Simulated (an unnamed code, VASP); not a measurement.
**Two plane-wave programs on Te**

INCAR

```
AGGAC = 1.0
AGGAX = 1.0
ALDAC = 0.0
ALDAX = 1.0
ALGO = Normal
EDIFF = 1E-6
EDIFFG = -0.01
ENCUT = 600
GGA = B5
IBRION = 2
ISIF = 3
ISMEAR = -1
LASPH = True
LCHARG = False
LREAL = False
LWAVE = False
NELM = 80
NSW = 60
PREC = Accurate
SIGMA = 0.05
```

The input KPOINTS:

```
k-points
0
Gamma
  7 7 5
```

File POSCAR:

```
Te
1.0
    4.4540000000      0.0000000000      0.0000000000
   -2.2270000000      3.8572771485      0.0000000000
    0.0000000000      0.0000000000      5.9240000000
Te
3
Direct
    0.7310000000      0.7310000000      0.0000000000
    0.0000000000      0.2690000000      0.6666666667
    0.2690000000      0.0000000000      0.3333333333
```

input.yaml

```yaml
crystal:
  lattice:
    - [4.454, 0.0, 0.0]
    - [-2.227, 3.8572771485, 0.0]
    - [0.0, 0.0, 5.924]
  atoms:
    - { symbol: Te, position: [0.731, 0.731, 0.0] }
    - { symbol: Te, position: [0.0, 0.269, 0.6666666667] }
    - { symbol: Te, position: [0.269, 0.0, 0.3333333333] }
hamiltonian:
  xc: blyp
  pseudopotentials: { kind: paw }
kpoints:
  mp_grid: { grid: [7, 7, 5] }
scf:
  occupations: { method: fermi_dirac, width: 0.05 }
output:
  forces: true
  stress: true
  eigenvalues: true
  write_density: true
  write_potential: true
  elf: true
  volumetric_format: npy
relax:
  f_tol: 0.01
  max_steps: 40
  cell: { stress_tol: 0.05 }
```

Alike in both runs: task relaxation of cell and atoms; functional BLYP; k mesh 7 × 7 × 5; occupations fermi-dirac, width 0.05 eV; no spin polarisation.

```csv
,VASP,unnamed code
version,VASP 6.6.1,unnamed code
potentials or method,"VASP PAW PBE potentials, release 64 (Te)",unnamed-code PAW
plane-wave cutoff (eV),600,420
valence electrons in the cell,18,48
```

```tsv
	VASP	unnamed code	unnamed code less VASP
gap on the k mesh at the Fermi level, each at its own relaxed structure (eV)	1.10	1.12	+0.025
relaxed volume (Å³/atom)	46.67	46.77	+0.098
relaxed cell length with the largest relative difference (Å)	5.225	5.234	+0.0086
```

VASP's potentials were made for PBE, not for BLYP. VASP's potentials hold 18 valence electrons a cell and the unnamed code's 48, so a difference there can come from the potentials and not from the codes.

Neither program's run includes spin-orbit coupling. Noted on VASP's run: the volume moved by over 15 %. Noted on the unnamed code's run: the volume moved by over 15 %; odd divisions of the mesh miss points on the zone boundary, where band edges often lie, so the gap on the mesh can be too wide; the plane-wave basis is chosen anew once the cell has moved, so the energies of steps on either side of that aren't comparable.

How long it took:

- unnamed code: 104 s of wall time on 2 threads of an Intel Xeon at 2.7 GHz, started by `dft run input.yaml --threads 2 --pin off --max-ram 5632MiB --backend cpu --events-out ev --progress --plain --runs-dir out`.

Each run was timed once on a shared host, so it is rough. The unnamed code's time covers its whole relaxation, of 15 steps. The unnamed code was a development build.
